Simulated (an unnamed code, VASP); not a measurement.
## VN in VASP and in the unnamed code

The input INCAR:

```
SYSTEM = VN
  AGGAC = 1.0
  AGGAX = 1.0
  ALDAC = 0.0
  ALDAX = 1.0
  ALGO = Normal
  EDIFF = 1E-6
  ENCUT = 600
  GGA = B5
  GGA_COMPAT = .False.
  ISIF = 2
  ISMEAR = 0
  ISPIN = 2
  LASPH = .True.
  LCHARG = .True.
  LELF = .True.
  LMAXMIX = 4
  LORBIT = 11
  LREAL = .False.
  LVHAR = .True.
  LWAVE = .False.
  MAGMOM = 0.3 0
  NBANDS = 20
  NELM = 200
  PREC = Accurate
  SIGMA = 0.1
```

The input KPOINTS:

```
k-points
0
Gamma
  6 6 6
  0 0 0
```

Contents of POSCAR:

```
VN
1.0
    0.0000000000      2.0624650000      2.0624650000
    2.0624650000      0.0000000000      2.0624650000
    2.0624650000      2.0624650000      0.0000000000
V N
1 1
Direct
    0.0000000000      0.0000000000      0.0000000000
    0.5000000000      0.5000000000      0.5000000000
```

Input for the unnamed code:

```yaml
crystal:
  lattice:
    - [0.0, 2.062465, 2.062465]
    - [2.062465, 0.0, 2.062465]
    - [2.062465, 2.062465, 0.0]
  atoms:
    - { symbol: V, position: [0.0, 0.0, 0.0], spin: 0.3 }
    - { symbol: "N", position: [0.5, 0.5, 0.5] }
basis:
  ecutwfc: 420
kpoints:
  mp_grid: { grid: [6, 6, 6] }
hamiltonian:
  xc: blyp
scf:
  occupations: { method: gaussian, width: 0.1 }
  lower_state_search: "off"
output:
  forces: true
  stress: true
  eigenvalues: true
  populations: true
magnetization:
  spin_polarized: true
```

Alike in both runs: task single point; functional BLYP; k mesh 6 × 6 × 6; occupations gaussian, width 0.1 eV; collinear spin.

|  | VASP | unnamed code |
| --- | --- | --- |
| version | VASP 6.6.1 | unnamed code |
| potentials or method | VASP PAW PBE potentials, release 64 (V_sv, N) | scalar-relativistic, plane waves, PAW |
| plane-wave cutoff (eV) | 600 | 420 |
| valence electrons in the cell | 18 | 18 |

```tsv
	VASP	unnamed code	unnamed code less VASP
gap on the k mesh at the Fermi level (eV)	none	none	-
pressure (GPa)	11.3	10.7	-0.53
net moment per atom (μB)	0.17	0.17	0.000
size of the moment on the site where the two differ most (μB)	0.34	0.29	-0.051
```

VASP's potentials were made for PBE, not for BLYP. Site moments also hang on the region over which each program counts them. A gap of «none» marks a metal or a gap that the smearing closes.

The k mesh is coarse, so the values compare programs but aren't converged.

Cost of the runs:

- unnamed code: 4 s of wall time on 1 thread (processor not recorded), started by `dft run input.yaml --threads 1 --pin off --max-ram 1331MiB --backend cpu --events-out ev --progress --plain --runs-dir out`.

Each time is that of a single run on a host shared with other jobs, which can slow it. A time includes anything else that the run computed. The unnamed code was a development build. These times show the scale of the cost.
